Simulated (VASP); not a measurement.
Here is a VASP 6.6.1 calculation.

Contents of INCAR:

```
SYSTEM = Si2Sn
ALGO = Normal
EDIFF = 1E-6
ENCUT = 500
GGA = PE
GGA_COMPAT = .False.
ISIF = 2
ISMEAR = -1
LASPH = .True.
LCHARG = .True.
LELF = .True.
LREAL = .False.
LVHAR = .True.
LWAVE = .False.
NBANDS = 31
NELM = 120
PREC = Accurate
SIGMA = 0.02
```

KPOINTS

```
k-points
0
Gamma
  6 6 2
  0 0 0
```

POSCAR

```
Si2Sn
1.0
    4.1203575851      0.0000000000      0.0000000000
   -2.0601787926      3.5683343414      0.0000000000
    0.0000000000      0.0000000000     10.0845230503
Si Sn
4 2
Direct
    0.6666666667      0.3333333333      0.5349450954
    0.3333333333      0.6666666667      0.2321865222
    0.3333333333      0.6666666667      0.4650549046
    0.6666666667      0.3333333333      0.7678134778
    0.0000000000      0.0000000000      0.8600596211
    0.0000000000      0.0000000000      0.1399403789
```

Potentials or basis: VASP PAW PBE potentials, release 64 (Si, Sn_d).

The run is started by

```sh
$ cat potpaw_PBE.64/Si/POTCAR potpaw_PBE.64/Sn_d/POTCAR > POTCAR
$ mpirun -np 1 vasp_std > vasp.out
```

Problem. Predict the largest force.

Solution. 0.064 eV/Å.

Problem. Estimate the pressure.

Solution. 1.4 GPa.

Problem. What does it give for the band gap on the k mesh?

Solution. 0.07 eV.

Forces on the atoms (eV/Å):
```
Si   0.000  0.000 -0.064
Si   0.000  0.000  0.054
Si   0.000  0.000  0.064
Si   0.000  0.000 -0.054
Sn   0.000  0.000 -0.005
Sn   0.000  0.000  0.005
```

Caveat: spin-orbit coupling is left out, which moves the levels of the heavy elements. A k mesh can miss the band edges.

Time and hardware: the PBE single point behind this (6 atoms in its input) took 84 s of wall time on one MPI rank of Intel Xeon 8481C. The host was shared with other jobs.
